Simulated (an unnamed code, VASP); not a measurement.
Two plane-wave programs on FePt

```
Fe Pt
1.0
     2.99509    0.00000    0.00000
     0.00000    2.99509    0.00000
     0.00000    0.00000    2.99509
Fe Pt
1 1
Cartesian
  0.0000 0.0000 0.0000
  1.4975 1.4975 1.4975
```

Alike in both runs: task relaxation of cell and atoms; functional PBE; k mesh 6 × 6 × 6; occupations gaussian, width 0.1 eV; collinear spin.

```csv
,VASP,unnamed code
version,VASP 6.6.1,unnamed code
potentials or method,"VASP PAW PBE potentials, release 64 (Fe_sv, Pt_sv_GW)","scalar-relativistic, plane waves, PAW"
plane-wave cutoff (eV),690,420
valence electrons in the cell,34,34
```

VASP gave:

| Quantity | Value |
| --- | --- |
| gap on the k mesh at the Fermi level, each at its own relaxed structure (eV) | none |
| net moment per atom (μB) | 1.78 |
| size of the moment on the site where the two differ most (μB) | 3.01 |
| relaxed volume (Å³/atom) | 14.30 |
| relaxed length of the cell vector where the two differ most in proportion (Å) | 3.058 |

Task: Which values does the unnamed code return?

Result: gap on the k mesh at the Fermi level, each at its own relaxed structure (eV): none; net moment per atom (μB): 1.78; size of the moment on the site where the two differ most (μB): 3.16; relaxed volume (Å³/atom): 14.39; relaxed length of the cell vector where the two differ most in proportion (Å): 3.065.

Site moments also hang on the region over which each program counts them. A gap of «none» marks a metal or a gap that the smearing closes.

Neither program's run includes spin-orbit coupling.

How long it took:

- unnamed code: 5.4 s of wall time on 1 thread of an Intel Xeon 6975P-C (Granite Rapids), started by `dft run input.yaml --threads 1 --pin off --max-ram 2560MiB --backend cpu --events-out ev --progress --plain --runs-dir out`.

Each time is that of a single run on a host shared with other jobs, which can slow it. The unnamed code's time covers its whole relaxation, of 4 steps. The unnamed code was a development build.
